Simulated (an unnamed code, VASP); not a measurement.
# CrGe8Mo3 in VASP and in the unnamed code

```
Cr Ge Mo
1.0
     3.31531    0.00000    0.00000
     0.00000    3.31531    0.00000
     0.00000    0.00000   16.45010
Cr Ge Mo
1 8 3
Direct
  0.50000 0.50000 0.00000
  0.00000 0.00000 0.58163
  0.50000 0.50000 0.83502
  0.00000 0.00000 0.07753
  0.50000 0.50000 0.32894
  0.00000 0.00000 0.41837
  0.50000 0.50000 0.67106
  0.00000 0.00000 0.92247
  0.50000 0.50000 0.16498
  0.00000 0.00000 0.24754
  0.50000 0.50000 0.50000
  0.00000 0.00000 0.75245
```

Alike in both runs: functional PBE; k mesh 12 × 12 × 4; occupations gaussian, width 0.1 eV; no spin polarisation.

The unnamed code relaxed the structure, and its values are those at the end. VASP's run is a single point on that final structure, the one shown.

|  | VASP | unnamed code |
| --- | --- | --- |
| version | VASP 6.6.1 | unnamed code |
| potentials or method | VASP PAW PBE potentials, release 64 (Cr_pv, Ge_d, Mo_sv) | scalar-relativistic, plane waves, PAW |
| plane-wave cutoff (eV) | 520 | 420 |
| valence electrons in the cell | 166 | 168 |

```csv
,VASP,unnamed code,unnamed code less VASP
gap on the k mesh at the Fermi level (eV),none,none,-
pressure (GPa),0.2,0.0,-0.24
rms of the force components (eV/Å),0.005,0.001,-0.0039
```

A gap of «none» marks a metal or a gap that the smearing closes. VASP's potentials hold 166 valence electrons a cell and the unnamed code's 168, so a difference there can come from the potentials and not from the codes.

How long it took:

- unnamed code: 75 s of wall time on 4 threads of an AMD EPYC 7R43 (Zen 3), started by `dft run input.yaml --threads 4 --pin off --max-ram 8192MiB --backend cpu --events-out ev --progress --plain --runs-dir out`.

Each run was timed once on a shared host, so it is rough. The unnamed code's time covers its whole relaxation, of 2 steps. The unnamed code was a development build.
